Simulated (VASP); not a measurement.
# Si16Ge (a cell with a defect) in VASP: further runs

The runs below take Si16Ge (a cell with a defect) through single point, with PBEsol.

All numbers are computed with VASP 6.6.1; they aren't measurements. Logs are shortened: lines on timing, memory, paths and dates and some standing lists are left out, and cuts for length are marked.

## 1. The cell of the first run

The cell holds a defect, 17 atoms: a = 7.679 Å, b = 7.679 Å, c = 7.679 Å, α = 60.00°, β = 60.00°, γ = 60.00°.

## 2. Single point, PBEsol

Input file INCAR:

```
PREC = Accurate ; ENCUT = 410
EDIFF = 1E-6 ; ISMEAR = -1
SIGMA = 0.02 ; LREAL = False
LASPH = True ; NELM = 120
ALGO = Normal ; ISIF = 2
LWAVE = False ; LCHARG = False
GGA = PS ; NBANDS = 53
GGA_COMPAT = False
```

Input file KPOINTS:

```
Automatic mesh
0
Gamma
  1 1 1
```

Input file POSCAR:

```
Si16Ge
1.0
    0.0000000000      5.4300000000      5.4300000000
    5.4300000000      0.0000000000      5.4300000000
    5.4300000000      5.4300000000      0.0000000000
Si Ge
16 1
Direct
    0.0545394107     -0.0567346225      0.0085151013
    0.3040132597      0.2250909761     -0.1891495396
   -0.1491746777     -0.0047822284      0.6468765193
    0.0932980663      0.1007199816      0.6588045120
    0.0263109576      0.5106949355      0.0000280847
    0.1534168508      0.5747676796      0.1810124309
   -0.0219559853      0.4681957643      0.5472666667
    0.0727212707      0.6389089319      0.6536240331
    0.5890184162      0.0615011050     -0.0579357274
    0.6770542357      0.0885477901      0.1745400552
    0.4407121547     -0.0676887661      0.4859458564
    0.5719650092      0.1703677716      0.4867970534
    0.5242895028      0.4612228361      0.0884141805
    0.6406999079      0.6631360037      0.1304159300
    0.4244694291      0.6353403315      0.4884707182
    0.6128360037      0.5220881215      0.7193472376
    0.5532673112      0.8246124309      0.7845483425
```

Potentials or basis: VASP PAW PBE potentials, release 64 (Si, Ge_d).

Started as:

```
> cat potpaw_PBE.64/Si/POTCAR potpaw_PBE.64/Ge_d/POTCAR > POTCAR
> mpirun -np 1 vasp_gam > vasp.out
```

OUTCAR:

```text
PREC = Accurate
   ENCUT = 410
   EDIFF = 1E-6
   ISMEAR = -1
   LREAL = False
   LASPH = True
   NELM = 120
   ISIF = 2
   GGA = PS

 ion  position               nearest neighbor table
   1  0.055  0.943  0.009-   4 2.25   6 2.33  10 2.40   2 2.93
   2  0.304  0.225  0.811-   9 2.36  12 2.38   5 2.62   8 2.72  17 2.74   1 2.93   4 3.07  15 3.12

   3  0.851  0.995  0.647-   9 2.24   8 2.38   4 2.43  12 2.45  17 2.69
   4  0.093  0.101  0.659-   1 2.25  11 2.30   7 2.31   3 2.43   2 3.07
   5  0.026  0.511  0.000-   8 2.23   6 2.38  14 2.43   2 2.62
   6  0.153  0.575  0.181-   7 2.33   1 2.33  13 2.34   5 2.38
   7  0.978  0.468  0.547-   4 2.31   6 2.33  16 2.34   8 2.35
   8  0.073  0.639  0.654-   5 2.23  15 2.33   7 2.35   3 2.38   2 2.72
   9  0.589  0.062  0.942-   3 2.24  10 2.32   2 2.36  14 2.56  17 2.81  16 3.12
  10  0.677  0.089  0.175-   9 2.32  11 2.33  13 2.35   1 2.40  12 2.42
  11  0.441  0.932  0.486-   4 2.30  10 2.33  15 2.34  17 2.46  12 2.49  16 2.73
  12  0.572  0.170  0.487-   2 2.38  10 2.42   3 2.45  11 2.49  17 2.51  13 2.82
  13  0.524  0.461  0.088-  14 2.34   6 2.34  10 2.35  16 2.40  17 2.62  12 2.82
  14  0.641  0.663  0.130-  13 2.34  15 2.36   5 2.43   9 2.56  17 2.59
  15  0.424  0.635  0.488-   8 2.33  11 2.34  14 2.36  16 2.40   2 3.12
  16  0.613  0.522  0.719-   7 2.34  17 2.39  15 2.40  13 2.40  11 2.73   9 3.12
  17  0.553  0.825  0.785-  16 2.39  11 2.46  12 2.51  14 2.59  13 2.62   3 2.69   2 2.74   9 2.81

  LATTYP: Found a face centered cubic cell.
 ALAT       =    10.8600000000

  Lattice vectors:

 A1 = (   0.0000000000,   5.4300000000,   5.4300000000)
 A2 = (   5.4300000000,   0.0000000000,   5.4300000000)
 A3 = (   5.4300000000,   5.4300000000,   0.0000000000)

Analysis of symmetry for initial positions (statically):
=====================================================================
 Subroutine PRICEL returns:
 Original cell was already a primitive cell.

 Routine SETGRP: Setting up the symmetry group for a
 face centered cubic supercell.

 Subroutine GETGRP returns: Found  1 space group operations
 (whereof  1 operations were pure point group operations)
 out of a pool of 48 trial point group operations.

The static configuration has the point symmetry C_1 .

Analysis of symmetry for dynamics (positions and initial velocities):
=====================================================================
 Subroutine PRICEL returns:
 Original cell was already a primitive cell.

 Routine SETGRP: Setting up the symmetry group for a
 face centered cubic supercell.

 Subroutine GETGRP returns: Found  1 space group operations
 (whereof  1 operations were pure point group operations)
 out of a pool of 48 trial point group operations.

The dynamic configuration has the point symmetry C_1 .

 Subroutine INISYM returns: Found  1 space group operations
 (whereof  1 operations are pure point group operations),
 and found     1 'primitive' translations

----------------------------------------------------------------------------------------

                                     Primitive cell

  volume of cell :     320.2060

  direct lattice vectors                    reciprocal lattice vectors
     0.000000000  5.430000000  5.430000000    -0.092081031  0.092081031  0.092081031
     5.430000000  0.000000000  5.430000000     0.092081031 -0.092081031  0.092081031
     5.430000000  5.430000000  0.000000000     0.092081031  0.092081031 -0.092081031

  length of vectors
     7.679179644  7.679179644  7.679179644     0.159489025  0.159489025  0.159489025

  position of ions in fractional coordinates (direct lattice)
     0.054539411  0.943265377  0.008515101
     0.304013260  0.225090976  0.810850460
     0.850825322  0.995217772  0.646876519
     0.093298066  0.100719982  0.658804512
     0.026310958  0.510694935  0.000028085
     0.153416851  0.574767680  0.181012431
     0.978044015  0.468195764  0.547266667
     0.072721271  0.638908932  0.653624033
     0.589018416  0.061501105  0.942064273
     0.677054236  0.088547790  0.174540055
     0.440712155  0.932311234  0.485945856
     0.571965009  0.170367772  0.486797053
     0.524289503  0.461222836  0.088414181
     0.640699908  0.663136004  0.130415930
     0.424469429  0.635340331  0.488470718
     0.612836004  0.522088121  0.719347238
     0.553267311  0.824612431  0.784548343

  ion indices of the primitive-cell ions
   primitive index   ion index
                 1           1
                 2           2
                 3           3
                 4           4
                 5           5
                 6           6
                 7           7
                 8           8
                 9           9
                10          10
                11          11
                12          12
                13          13
                14          14
                15          15
                16          16
                17          17

----------------------------------------------------------------------------------------

 KPOINTS: Automatic mesh

Automatic generation of k-mesh.
 Grid dimensions read from file:
 generate k-points for:    1    1    1

 Generating k-lattice:

  Cartesian coordinates                     Fractional coordinates (reciprocal lattice)
    -0.092081031  0.092081031  0.092081031     1.000000000  0.000000000  0.000000000
     0.092081031 -0.092081031  0.092081031     0.000000000  1.000000000  0.000000000
     0.092081031  0.092081031 -0.092081031     0.000000000  0.000000000  1.000000000

  Length of vectors
     0.159489025  0.159489025  0.159489025

  Shift w.r.t. Gamma in fractional coordinates (k-lattice)
     0.000000000  0.000000000  0.000000000

 Subroutine IBZKPT returns following result:
 ===========================================

 Found      1 irreducible k-points:

 Following reciprocal coordinates:
            Coordinates               Weight
  0.000000  0.000000  0.000000      1.000000
   k-points           NKPTS =      1   k-points in BZ     NKDIM =      1   number of bands    NBANDS=     53
   number of dos      NEDOS =    301   number of ions     NIONS =     17
   total plane-waves  NPLWV = 157464
   dimension x,y,z NGX =    54 NGY =   54 NGZ =   54
   dimension x,y,z NGXF=   108 NGYF=  108 NGZF=  108
   ions per type =              16   1
   NGX,Y,Z   is equivalent  to a cutoff of  11.69, 11.69, 11.69 a.u.
   NGXF,Y,Z  is equivalent  to a cutoff of  23.38, 23.38, 23.38 a.u.
 SYSTEM =  unknown system
   PREC   = accura    normal or accurate (medium, high low for compatibility)
   ISTART =      0    job   : 0-new  1-cont  2-samecut
   ICHARG =      2    charge: 1-file 2-atom 10-const
   ISPIN  =      1    spin polarized calculation?
   LNONCOLLINEAR =      F non collinear calculations
   LSORBIT =      F    spin-orbit coupling
   LASPH  =      T    aspherical Exc in radial PAW
   ENCUT  =  410.0 eV  30.13 Ry    5.49 a.u.  12.68 12.68 12.68*2*pi/ulx,y,z
   NELM   =    120;   NELMIN=  2; NELMDL= -5     # of ELM steps
   EDIFF  = 0.1E-05   stopping-criterion for ELM
   LREAL  =      F    real-space projection
   EDIFFG = 0.1E-04   stopping-criterion for IOM
   NSW    =      0    number of steps for IOM
   IBRION =     -1    ionic relax: 0-MD 1-quasi-New 2-CG
   NFREE  =      0    steps in history (QN), initial steepest desc. (CG)
   ISIF   =      2    stress and relaxation
   ISYM   =      2    0-nonsym 1-usesym 2-fastsym
   POTIM  = 0.5000    time-step for ionic-motion
   TEBEG  =    0.0;   TEEND  =   0.0 temperature during run
   PSTRESS=    0.0 pullay stress
   NELECT =      78.0000    total number of electrons
   NUPDOWN=      -1.0000    fix difference up-down
   EMIN   =  10.00;   EMAX   =-10.00  energy-range for DOS
   EFERMI =   0.00;   METHOD = LEGACY
   ISMEAR =    -1;   SIGMA  =   0.02  broadening in eV -4-tet -1-fermi 0-gaus
   EFERMI_NEDOS =   21; number of points for ismear=-14 and -15
   IALGO  =     38    algorithm
   IMIX   =      4    mixing-type and parameters
     AMIX     =   0.40;   BMIX     =  1.00
     AMIX_MAG =   1.60;   BMIX_MAG =  1.00
  volume/ion in A,a.u.               =      18.84       127.11
  Fermi-wavevector in a.u.,A,eV,Ry     =   1.022421  1.932096 14.222785  1.045345
  Thomas-Fermi vector in A             =   2.156100
   LORBIT       =      0    0 simple, 1 ext, 2 COOP (PROOUT), +10 PAW based schemes
   GGA     = PS    functional components
   LHFCALC =     F    Hartree Fock is set to
   AEXX    =    0.0000 exact exchange contribution
   IVDW    =     0    specifies the selected vdW correction
   LEPSILON=     F    determine dielectric tensor
   LRPA    =     F    only Hartree local field effects (RPA)
 non-spin polarized calculation
  energy-cutoff  :      410.00
  volume of cell :      320.21
 maximum number of plane-waves:      2993
 NGX is ok and might be reduce to    50

 number of electron      78.0000001 magnetization

 Free energy of the ion-electron system (eV)
  ---------------------------------------------------
  ext. energy  EPLUGINS =         0.00000000
  ---------------------------------------------------
  free energy    TOTEN  =       -82.41850434 eV

  energy without entropy =      -82.41850434  energy(sigma->0) =      -82.41850434

 E-fermi :   6.4086     XC(G=0):  -9.8580

 val. band max:        6.0041478909   @ k =   0.0000   0.0000   0.0000
 cond. band min:       6.8135360192   @ k =   0.0000   0.0000   0.0000
 fundamental gap:      0.8093881283
 Fermi energy:         6.4085545466

 k-point     1 :       0.0000    0.0000    0.0000
  band No.  band energies     occupation
      1     -17.5101      2.00000
      2     -17.4997      2.00000
      3     -17.4773      2.00000
      4     -17.4685      2.00000
      5     -17.4607      2.00000
      6      -6.5205      2.00000
      7      -4.0143      2.00000
      8      -3.8252      2.00000
      9      -3.5036      2.00000
     10      -3.4365      2.00000
     11      -2.9665      2.00000
     12      -2.5678      2.00000
     13      -2.2525      2.00000
     14      -1.9900      2.00000
     15      -1.5824      2.00000
     16      -1.4613      2.00000
     17      -1.2012      2.00000
     18      -0.8589      2.00000
     19      -0.4350      2.00000
     20       1.8924      2.00000
     21       2.6359      2.00000
     22       2.8584      2.00000
     23       3.0736      2.00000
     24       3.1011      2.00000
     25       3.1595      2.00000
     26       3.5612      2.00000
     27       3.7194      2.00000
     28       4.0477      2.00000
     29       4.2194      2.00000
     30       4.5064      2.00000
     31       4.6109      2.00000
     32       4.7984      2.00000
     33       4.9510      2.00000
     34       5.1108      2.00000
     35       5.2769      2.00000
     36       5.4239      2.00000
     37       5.4750      2.00000
     38       5.6797      2.00000
     39       6.0041      2.00000
     40       6.8135      0.00000
     41       6.9657      0.00000
     42       7.2217      0.00000
     43       7.4231      0.00000
     44       7.4384      0.00000
     45       7.7523      0.00000
     46       7.7728      0.00000
     47       7.8677      0.00000
     48       8.1427      0.00000
     49       8.6338      0.00000
     50       8.7122      0.00000
     51       8.8355      0.00000
 [bands above 51 left out]

------------------------ aborting loop because EDIFF is reached ----------------------------------------

  FORCE on cell =-STRESS in cart. coord.  units (eV):
  Direction    XX          YY          ZZ          XY          YZ          ZX
  --------------------------------------------------------------------------------------
  -------------------------------------------------------------------------------------
  Total       20.3530674     11.7627432      9.9548451      4.1209408      1.4042340     -6.8570185
  in kB      101.8382596     58.8558603     49.8098927     20.6194689      7.0262013    -34.3096604
  external PRESSURE =      70.1680042 kB  Pullay stress =       0.0000000 kB

 VOLUME and BASIS-vectors are now :
 -----------------------------------------------------------------------------
  energy-cutoff  :      410.00
  volume of cell :      320.21
      direct lattice vectors                 reciprocal lattice vectors
     0.000000000  5.430000000  5.430000000    -0.092081031  0.092081031  0.092081031
     5.430000000  0.000000000  5.430000000     0.092081031 -0.092081031  0.092081031
     5.430000000  5.430000000  0.000000000     0.092081031  0.092081031 -0.092081031

 POSITION                                       TOTAL-FORCE (eV/Angst)
 -----------------------------------------------------------------------------------
      5.16817      0.34239      5.41808        -0.038744      0.230145      0.053054
      5.62516      6.05371      2.87304        -0.176395     -0.199790     -0.020779
      8.91657      8.13252     10.02401        -0.197207     -0.066853      0.137216
      4.12422      4.08392      1.05352         0.049347     -0.072165      0.073772
      2.77323      0.14302      2.91594         0.664751      0.002571     -0.187655
      4.10389      1.81595      3.95404        -0.057033     -0.015317      0.124941
      5.51396      8.28244      7.85308        -0.044773      0.003125      0.045999
      7.01845      3.94405      3.86415        -0.313648      0.223758      0.076748
      5.44936      8.31378      3.53232         0.117315     -0.067501     -0.275491
      1.42857      4.62416      4.15722        -0.053902     -0.071870     -0.065708
      7.70114      5.03175      7.45552         0.338305     -0.213725      0.218389
      3.56840      5.74908      4.03087        -0.189817      0.218748     -0.118673
      2.98453      3.32698      5.35133         0.070819     -0.252134      0.094574
      4.30899      4.18716      7.07983         0.040472      0.100014      0.000502
      6.10229      4.95726      5.75477        -0.294939     -0.042194     -0.062160
      6.74099      7.23376      6.16264         0.073747      0.097038      0.067615
      8.73774      7.26434      7.48189         0.011701      0.126150     -0.162343
 -----------------------------------------------------------------------------------
    total drift:                               -0.000366      0.000400     -0.000665

  FREE ENERGIE OF THE ION-ELECTRON SYSTEM (eV)
  ---------------------------------------------------
  free  energy   TOTEN  =       -82.4185043432 eV

  energy  without entropy=      -82.4185043404  energy(sigma->0) =      -82.41850434
```

Run time: 33 s. Hardware: 1 thread of Intel Xeon 8481C, shared host; peak memory 0.35 GiB.

What came out:

| Item | Value |
| --- | --- |
| Free energy | -82.4185 eV |
| Pressure | 7.0 GPa |
| Largest force | 0.691 eV/Å |

Forces in eV/Å, atoms in the order of the input:
```
Si  -0.039  0.230  0.053
Si  -0.176 -0.200 -0.021
Si  -0.197 -0.067  0.137
Si   0.049 -0.072  0.074
Si   0.665  0.003 -0.188
Si  -0.057 -0.015  0.125
Si  -0.045  0.003  0.046
Si  -0.314  0.224  0.077
Si   0.117 -0.068 -0.275
Si  -0.054 -0.072 -0.066
Si   0.338 -0.214  0.218
Si  -0.190  0.219 -0.119
Si   0.071 -0.252  0.095
Si   0.040  0.100  0.001
Si  -0.295 -0.042 -0.062
Si   0.074  0.097  0.068
Ge   0.012  0.126 -0.162
```

Stress tensor (GPa, compression positive):
```
10.18  2.06 -3.43
 2.06  5.89  0.70
-3.43  0.70  4.98
```

Caveat: the k points lie up to 1.00 Å⁻¹ apart, too coarse for converged energies, forces and pressures; the PAW data sets were made with another functional, which shifts forces and pressure a little.

## 3. Single point, PBEsol

Input file INCAR:

```
SYSTEM = Si16Ge
  PREC = Accurate
  ENCUT = 410
  EDIFF = 1E-6
  ISMEAR = -1
  SIGMA = 0.02
  LREAL = .False.
  LASPH = .True.
  NELM = 120
  ALGO = Normal
  ISIF = 2
  LWAVE = .False.
  LCHARG = .False.
  GGA = PS
  NBANDS = 53
  GGA_COMPAT = .False.
```

Input file KPOINTS:

```
Automatic mesh
0
Gamma
  1 1 1
  0 0 0
```

Input file POSCAR:

```
Si16Ge
1.0
    0.0000000000      5.4300000000      5.4300000000
    5.4300000000      0.0000000000      5.4300000000
    5.4300000000      5.4300000000      0.0000000000
Si Ge
16 1
Direct
   -0.0060689687     -0.0241522099      0.0338295580
    0.1670667587      0.1213941989      0.0784888582
    0.0361374770     -0.0379569982      0.4738604972
    0.0806592081      0.0790634438      0.6633365562
    0.0052406998      0.4889368324      0.0123160221
    0.1316710866      0.6020550645      0.1357316759
    0.0245868324      0.4388566298      0.5036210866
   -0.0177463168      0.6399792818      0.6753849908
    0.4501577348      0.3299927256     -0.2025096685
    0.6392910681      0.1606140884      0.2362439227
    0.4545408840     -0.0793515654      0.5214224678
    0.6936567219      0.1985130755      0.5206697974
    0.5004691529      0.4814790976      0.0113792818
    0.6618616943      0.4969519337      0.2251718232
    0.3916082873      0.6442727440      0.5129372007
    0.6689550645      0.5181012891      0.6471854512
    0.5895101289      0.7879381215      0.7933239411
```

Potentials or basis: VASP PAW PBE potentials, release 64 (Si, Ge_d).

Started as:

```
> cat potpaw_PBE.64/Si/POTCAR potpaw_PBE.64/Ge_d/POTCAR > POTCAR
> mpirun -np 1 vasp_gam > vasp.out
```

Run time: 33 s. Hardware: 1 thread of Intel Xeon 8481C, shared host; peak memory 0.36 GiB.

The run converged. Its results:

```yaml
Free_energy: -82.6142 eV
Pressure: 8.9 GPa
Largest_force: 0.924 eV/Å
```

Forces in eV/Å, atoms in the order of the input:
```
Si   0.065  0.018  0.256
Si   0.104  0.045 -0.371
Si  -0.093 -0.124  0.165
Si   0.182  0.214  0.000
Si  -0.103 -0.056 -0.016
Si  -0.047  0.038  0.165
Si   0.036  0.007 -0.019
Si  -0.050 -0.343 -0.324
Si   0.075 -0.395 -0.598
Si  -0.045  0.922 -0.050
Si   0.196 -0.044 -0.174
Si  -0.244  0.084  0.219
Si   0.194  0.222 -0.359
Si   0.164 -0.382 -0.190
Si  -0.467 -0.068  0.411
Si  -0.265 -0.044  0.450
Ge   0.297 -0.097  0.435
```

Stress tensor (GPa, compression positive):
```
 6.66 -0.90  1.09
-0.90  9.85 -0.55
 1.09 -0.55 10.30
```

Levels at points of the mesh, in eV from the Fermi level:
| k point | band 35 | band 36 | band 37 | band 38 | band 39 | band 40 | band 41 | band 42 | band 43 | band 44 |
| --- | --- | --- | --- | --- | --- | --- | --- | --- | --- | --- |
| (0.00, 0.00, 0.00) | -1.17 | -1.17 | -0.84 | -0.74 | -0.42 | 0.42 | 0.58 | 0.79 | 0.86 | 1.07 |

Caveat: the k points lie up to 1.00 Å⁻¹ apart, too coarse for converged energies, forces and pressures; the PAW data sets were made with another functional, which shifts forces and pressure a little.
